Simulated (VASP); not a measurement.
# Sr (Fd-3m) in VASP: further runs, part 2 of 2

VASP 6.6.1. The steps go on from the part before.

## (3) Single point, PBE (volume scaled by 1.04)

Contents of INCAR:

```
SYSTEM = Sr
PREC = Accurate ; ENCUT = 520
EDIFF = 1E-6 ; ISMEAR = -1
SIGMA = 0.08 ; LREAL = .False.
LASPH = .True. ; NELM = 100
ALGO = Normal ; ISIF = 2
LWAVE = .False. ; LCHARG = .True.
GGA = PE ; LELF = .True.
LVHAR = .True. ; NBANDS = 17
```

Contents of KPOINTS:

```
regular mesh
0
Gamma
  11 11 11
  0 0 0
```

Contents of POSCAR:

```
Sr
1.0
    0.0000000000      4.8724079583      4.8724079583
    4.8724079583      0.0000000000      4.8724079583
    4.8724079583      4.8724079583      0.0000000000
Sr
2
Direct
    0.0000000000      0.0000000000      0.0000000000
    0.2500000000      0.2500000000      0.2500000000
```

Potentials or basis: VASP PAW PBE potentials, release 64 (Sr_sv).

Run with:

```console
> cat potpaw_PBE.64/Sr_sv/POTCAR > POTCAR
> mpirun -np 1 vasp_std > vasp.out
```

OUTCAR:

```text
SYSTEM = Sr
   PREC = Accurate
   ENCUT = 520
   EDIFF = 1E-6
   ISMEAR = -1
   LREAL = .False.
   LASPH = .True.
   NELM = 100
   ISIF = 2
   GGA = PE

 ion  position               nearest neighbor table
   1  0.000  0.000  0.000-   2 4.22   2 4.22   2 4.22   2 4.22
   2  0.250  0.250  0.250-   1 4.22   1 4.22   1 4.22   1 4.22

  LATTYP: Found a face centered cubic cell.
 ALAT       =     9.7448159166

  Lattice vectors:

 A1 = (   0.0000000000,   4.8724079583,   4.8724079583)
 A2 = (   4.8724079583,   0.0000000000,   4.8724079583)
 A3 = (   4.8724079583,   4.8724079583,   0.0000000000)

Analysis of symmetry for initial positions (statically):
=====================================================================
 Subroutine PRICEL returns:
 Original cell was already a primitive cell.

 Routine SETGRP: Setting up the symmetry group for a
 face centered cubic supercell.

 Subroutine GETGRP returns: Found 48 space group operations
 (whereof 24 operations were pure point group operations)
 out of a pool of 48 trial point group operations.

The static configuration has the point symmetry T_d .
 The point group associated with its full space group is O_h .

Analysis of symmetry for dynamics (positions and initial velocities):
=====================================================================
 Subroutine PRICEL returns:
 Original cell was already a primitive cell.

 Routine SETGRP: Setting up the symmetry group for a
 face centered cubic supercell.

 Subroutine GETGRP returns: Found 48 space group operations
 (whereof 24 operations were pure point group operations)
 out of a pool of 48 trial point group operations.

The dynamic configuration has the point symmetry T_d .
 The point group associated with its full space group is O_h .

 Subroutine INISYM returns: Found 48 space group operations
 (whereof 24 operations are pure point group operations),
 and found     1 'primitive' translations

----------------------------------------------------------------------------------------

                                     Primitive cell

  volume of cell :     231.3454

  direct lattice vectors                    reciprocal lattice vectors
     0.000000000  4.872407958  4.872407958    -0.102618665  0.102618665  0.102618665
     4.872407958  0.000000000  4.872407958     0.102618665 -0.102618665  0.102618665
     4.872407958  4.872407958  0.000000000     0.102618665  0.102618665 -0.102618665

  length of vectors
     6.890625416  6.890625416  6.890625416     0.177740742  0.177740742  0.177740742

  position of ions in fractional coordinates (direct lattice)
     0.000000000  0.000000000  0.000000000
     0.250000000  0.250000000  0.250000000

  ion indices of the primitive-cell ions
   primitive index   ion index
                 1           1
                 2           2

----------------------------------------------------------------------------------------

 KPOINTS: regular mesh

Automatic generation of k-mesh.
 Grid dimensions read from file:
 generate k-points for:   11   11   11

 Generating k-lattice:

  Cartesian coordinates                     Fractional coordinates (reciprocal lattice)
    -0.009328970  0.009328970  0.009328970     0.090909091  0.000000000  0.000000000
     0.009328970 -0.009328970  0.009328970     0.000000000  0.090909091  0.000000000
     0.009328970  0.009328970 -0.009328970     0.000000000  0.000000000  0.090909091

  Length of vectors
     0.016158249  0.016158249  0.016158249

  Shift w.r.t. Gamma in fractional coordinates (k-lattice)
     0.000000000  0.000000000  0.000000000

 Subroutine IBZKPT returns following result:
 ===========================================

 Found     56 irreducible k-points:

 Following reciprocal coordinates:
            Coordinates               Weight
  0.000000  0.000000  0.000000      1.000000
  0.090909  0.000000  0.000000      8.000000
  0.181818  0.000000  0.000000      8.000000
  0.272727  0.000000  0.000000      8.000000
  0.363636  0.000000  0.000000      8.000000
  0.454545  0.000000  0.000000      8.000000
[... 16 lines left out ...]
 -0.272727  0.181818  0.000000     24.000000
 -0.181818  0.181818  0.000000     12.000000
 [... further k-points ...]
   k-points           NKPTS =     56   k-points in BZ     NKDIM =     56   number of bands    NBANDS=     17
   number of dos      NEDOS =    301   number of ions     NIONS =      2
   total plane-waves  NPLWV = 157464
   dimension x,y,z NGX =    54 NGY =   54 NGZ =   54
   dimension x,y,z NGXF=   108 NGYF=  108 NGZF=  108
   ions per type =               2
   NGX,Y,Z   is equivalent  to a cutoff of  13.03, 13.03, 13.03 a.u.
   NGXF,Y,Z  is equivalent  to a cutoff of  26.06, 26.06, 26.06 a.u.
 SYSTEM =  Sr
   PREC   = accura    normal or accurate (medium, high low for compatibility)
   ISTART =      0    job   : 0-new  1-cont  2-samecut
   ICHARG =      2    charge: 1-file 2-atom 10-const
   ISPIN  =      1    spin polarized calculation?
   LNONCOLLINEAR =      F non collinear calculations
   LSORBIT =      F    spin-orbit coupling
   LASPH  =      T    aspherical Exc in radial PAW
   ENCUT  =  520.0 eV  38.22 Ry    6.18 a.u.  12.81 12.81 12.81*2*pi/ulx,y,z
   NELM   =    100;   NELMIN=  2; NELMDL= -5     # of ELM steps
   EDIFF  = 0.1E-05   stopping-criterion for ELM
   LREAL  =      F    real-space projection
   EDIFFG = 0.1E-04   stopping-criterion for IOM
   NSW    =      0    number of steps for IOM
   IBRION =     -1    ionic relax: 0-MD 1-quasi-New 2-CG
   NFREE  =      0    steps in history (QN), initial steepest desc. (CG)
   ISIF   =      2    stress and relaxation
   ISYM   =      2    0-nonsym 1-usesym 2-fastsym
   POTIM  = 0.5000    time-step for ionic-motion
   TEBEG  =    0.0;   TEEND  =   0.0 temperature during run
   PSTRESS=    0.0 pullay stress
   NELECT =      20.0000    total number of electrons
   NUPDOWN=      -1.0000    fix difference up-down
   EMIN   =  10.00;   EMAX   =-10.00  energy-range for DOS
   EFERMI =   0.00;   METHOD = LEGACY
   ISMEAR =    -1;   SIGMA  =   0.08  broadening in eV -4-tet -1-fermi 0-gaus
   EFERMI_NEDOS =   21; number of points for ismear=-14 and -15
   IALGO  =     38    algorithm
   IMIX   =      4    mixing-type and parameters
     AMIX     =   0.40;   BMIX     =  1.00
     AMIX_MAG =   1.60;   BMIX_MAG =  1.00
  volume/ion in A,a.u.               =     115.67       780.60
  Fermi-wavevector in a.u.,A,eV,Ry     =   0.723877  1.367928  7.129416  0.523997
  Thomas-Fermi vector in A             =   1.814204
   LORBIT       =      0    0 simple, 1 ext, 2 COOP (PROOUT), +10 PAW based schemes
   GGA     = PE    functional components
   LHFCALC =     F    Hartree Fock is set to
   AEXX    =    0.0000 exact exchange contribution
   IVDW    =     0    specifies the selected vdW correction
   LEPSILON=     F    determine dielectric tensor
   LRPA    =     F    only Hartree local field effects (RPA)
 non-spin polarized calculation
  energy-cutoff  :      520.00
  volume of cell :      231.35
 maximum number of plane-waves:      6247
 NGX is ok and might be reduce to    54
   NGX = 25   NGY = 25   NGZ = 25

 number of electron      20.0000000 magnetization

 Free energy of the ion-electron system (eV)
  ---------------------------------------------------
  ext. energy  EPLUGINS =         0.00000000
  ---------------------------------------------------
  free energy    TOTEN  =        -1.39744317 eV

  energy without entropy =       -1.32757419  energy(sigma->0) =       -1.36250868

 E-fermi :  -0.3706     XC(G=0):  -5.1922

 val. band max:       -0.3820641723   @ k =  -0.2727   0.4545   0.1818
 cond. band min:      -0.3595069976   @ k =  -0.3636   0.2727   0.0000
 fundamental gap:      0.0225571746
 Fermi energy:        -0.3705599603

 k-point     1 :       0.0000    0.0000    0.0000
  band No.  band energies     occupation
      1     -38.0715      2.00000
      2     -38.0611      2.00000
      3     -20.0407      2.00000
      4     -20.0407      2.00000
      5     -20.0407      2.00000
      6     -19.9822      2.00000
[... 9 lines left out ...]
     16       0.9704      0.00000
     17       0.9704      0.00000

 k-point     2 :       0.0909    0.0000    0.0000
  band No.  band energies     occupation
      1     -38.0713      2.00000
      2     -38.0613      2.00000
      3     -20.0411      2.00000
      4     -20.0411      2.00000
      5     -20.0404      2.00000
      6     -19.9825      2.00000
[... 9 lines left out ...]
     16       0.9763      0.00000
     17       0.9763      0.00000
[... 421 lines left out ...]
 k-point    24 :      -0.1818    0.1818    0.0000
  band No.  band energies     occupation
      1     -38.0700      2.00000
      2     -38.0626      2.00000
      3     -20.0468      2.00000
      4     -20.0437      2.00000
      5     -20.0353      2.00000
      6     -19.9879      2.00000
[... 9 lines left out ...]
     16       1.0465      0.00000
     17       1.1734      0.00000

 [... further k-points ...]
[... 5 lines left out ...]
  --------------------------------------------------------------------------------------
  -------------------------------------------------------------------------------------
  Total       -0.1339795     -0.1339795     -0.1339795      0.0000000      0.0000000     -0.0000000
  in kB       -0.9278717     -0.9278717     -0.9278717      0.0000000      0.0000000     -0.0000000
  external PRESSURE =      -0.9278717 kB  Pullay stress =       0.0000000 kB

 VOLUME and BASIS-vectors are now :
 -----------------------------------------------------------------------------
  energy-cutoff  :      520.00
  volume of cell :      231.35
      direct lattice vectors                 reciprocal lattice vectors
     0.000000000  4.872407958  4.872407958    -0.102618665  0.102618665  0.102618665
     4.872407958  0.000000000  4.872407958     0.102618665 -0.102618665  0.102618665
     4.872407958  4.872407958  0.000000000     0.102618665  0.102618665 -0.102618665

 POSITION                                       TOTAL-FORCE (eV/Angst)
 -----------------------------------------------------------------------------------
      0.00000      0.00000      0.00000        -0.000000     -0.000000     -0.000000
      2.43620      2.43620      2.43620         0.000000      0.000000      0.000000
 -----------------------------------------------------------------------------------
    total drift:                                0.000000      0.000000     -0.000000

  FREE ENERGIE OF THE ION-ELECTRON SYSTEM (eV)
  ---------------------------------------------------
  free  energy   TOTEN  =        -1.3974431696 eV

  energy  without entropy=       -1.3275741874  energy(sigma->0) =       -1.36250868
```

OSZICAR:

```text
N       E                     dE             d eps       ncg     rms          rms(c)
DAV:   1     0.121923129844E+03    0.12192E+03   -0.81014E+03  1968   0.900E+02
DAV:   2     0.875471388377E+01   -0.11317E+03   -0.11181E+03  2456   0.209E+02
DAV:   3    -0.733197728308E+00   -0.94879E+01   -0.94529E+01  3262   0.462E+01
DAV:   4    -0.134406809501E+01   -0.61087E+00   -0.60825E+00  2665   0.892E+00
DAV:   5    -0.136499817277E+01   -0.20930E-01   -0.20913E-01  2981   0.133E+00    0.108E+01
DAV:   6    -0.138130957367E+01   -0.16311E-01   -0.13256E-02  2601   0.888E-01    0.607E+00
DAV:   7    -0.139559369411E+01   -0.14284E-01   -0.19822E-02  2007   0.109E+00    0.289E-01
DAV:   8    -0.139715791499E+01   -0.15642E-02   -0.30552E-03  3112   0.245E-01    0.480E-02
DAV:   9    -0.139729997525E+01   -0.14206E-03   -0.10478E-04  2740   0.442E-02    0.273E-02
DAV:  10    -0.139743997230E+01   -0.14000E-03   -0.19935E-04  2018   0.454E-02    0.750E-03
DAV:  11    -0.139744159657E+01   -0.16243E-05   -0.76990E-06  2355   0.695E-03    0.347E-03
DAV:  12    -0.139744305248E+01   -0.14559E-05   -0.56482E-06  1607   0.612E-03    0.202E-03
DAV:  13    -0.139744316957E+01   -0.11709E-06   -0.23750E-07  1159   0.165E-03
   1 F= -.13974432E+01 E0= -.13625087E+01  d E =-.698690E-01
```

Run time: 5.8 min. Hardware: 1 thread of Oxide Virtual Turin-like, shared host; peak memory 0.47 GiB.

Results:

```yaml
Free_energy: -1.3974 eV
Pressure: -0.1 GPa
Band_gap_on_the_k_mesh: zero (band 10 reaches 0.25 eV, above the bottom of band 11 at -0.43 eV)
```
